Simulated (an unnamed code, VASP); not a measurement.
CrSeO in VASP and in the unnamed code

INCAR

```
SYSTEM = CrSeO
ALGO     = Normal         ! electronic algorithm
DIPOL    = 0.5 0.5 0.304
EDIFF    = 1E-6           ! SCF threshold, eV
ENCUT    = 520            ! plane-wave cutoff, eV
GGA      = PE             ! functional
IDIPOL   = 3            
ISIF     = 2              ! what is computed and relaxed
ISMEAR   = -1             ! smearing method
LASPH    = .TRUE.         ! aspherical terms in the spheres
LCHARG   = .TRUE.         ! write CHGCAR
LDIPOL   = .TRUE.       
LELF     = .TRUE.         ! ELF
LREAL    = .FALSE.        ! projectors in reciprocal space
LVACPOTAV= .TRUE.       
LVHAR    = .TRUE.       
LWAVE    = .FALSE.        ! write WAVECAR
NBANDS   = 19             ! bands
NELM     = 100            ! most SCF steps
PREC     = Accurate       ! precision mode
SIGMA    = 0.02           ! smearing width, eV
```

The input KPOINTS:

```
k-points
0
G
  12 12 1
  0 0 0
```

Contents of POSCAR:

```
CrSeO
1.0
    2.9179464745      0.0000000000      0.0000000000
   -1.4589732373      2.5270157738      0.0000000000
    0.0000000000      0.0000000000     29.6375219608
Cr O Se
1 1 1
Direct
    0.3333333333      0.6666666667      0.3118933592
    0.6666666667      0.3333333333      0.3447368688
    0.6666666667      0.3333333333      0.2543771105
```

Input for the unnamed code:

```yaml
crystal:
  lattice:
    - [2.9179464745, 0.0, 0.0]
    - [-1.4589732373, 2.5270157738, 0.0]
    - [0.0, 0.0, 29.6375219608]
  atoms:
    - { symbol: Cr, position: [0.3333333333, 0.6666666667, 0.3118933592] }
    - { symbol: O, position: [0.6666666667, 0.3333333333, 0.3447368688] }
    - { symbol: Se, position: [0.6666666667, 0.3333333333, 0.2543771105] }
  periodic: [true, true, false]
kpoints:
  mp_grid: { grid: [12, 12, 1] }
  band_path:
    path:
      - [0.0, 0.0, 0.0]
      - [0.5, 0.0, 0.0]
      - [0.3333333333, 0.3333333333, 0.0]
      - [0.4333333333, 0.1333333333, 0.0]
    npoints: 1
hamiltonian:
  xc: pbe
scf:
  occupations: { method: fermi_dirac, width: 0.02 }
  n_extra_bands: 4
output:
  forces: true
  stress: true
  eigenvalues: true
```

Alike in both runs: task single point; functional PBE; k mesh 12 × 12 × 1; occupations fermi-dirac, width 0.02 eV; no spin polarisation.

|  | VASP | unnamed code |
| --- | --- | --- |
| version | VASP 6.6.1 | unnamed code |
| potentials or method | VASP PAW PBE potentials, release 64 (Cr_pv, O, Se) | plane waves, PAW |
| plane-wave cutoff (eV) | 520 | 420 |
| valence electrons in the cell | 24 | 36 |

The unnamed code gave:

- rms of the force components (eV/Å): 0.158

Question: Which values does VASP return?

Answer: rms of the force components (eV/Å): 0.179.

Atom by atom the forces differ by 0.023 eV/Å (rms over components). With one functional, cell and mesh, what is left measures potentials, basis and numerics. VASP's potentials hold 24 valence electrons a cell and the unnamed code's 36, so a difference there can come from the potentials and not from the codes.

Cost of the runs:

|  | VASP | unnamed code |
| --- | --- | --- |
| wall time | not given | 5.5 s |
| run on | 1 core | 2 threads |
| processor | AMD EPYC 7R13 (Zen 3) | Arm Neoverse V2 |
| launch command | `mpirun -np 1 vasp_std > vasp.out` | `dft run input.yaml --threads 2 --pin off --max-ram 2764MiB --backend cpu --events-out ev --progress --plain --runs-dir out` |

Each time is that of a single run on a host shared with other jobs, which can slow it. A run may also have computed things that aren't shown. The unnamed code was a development build.
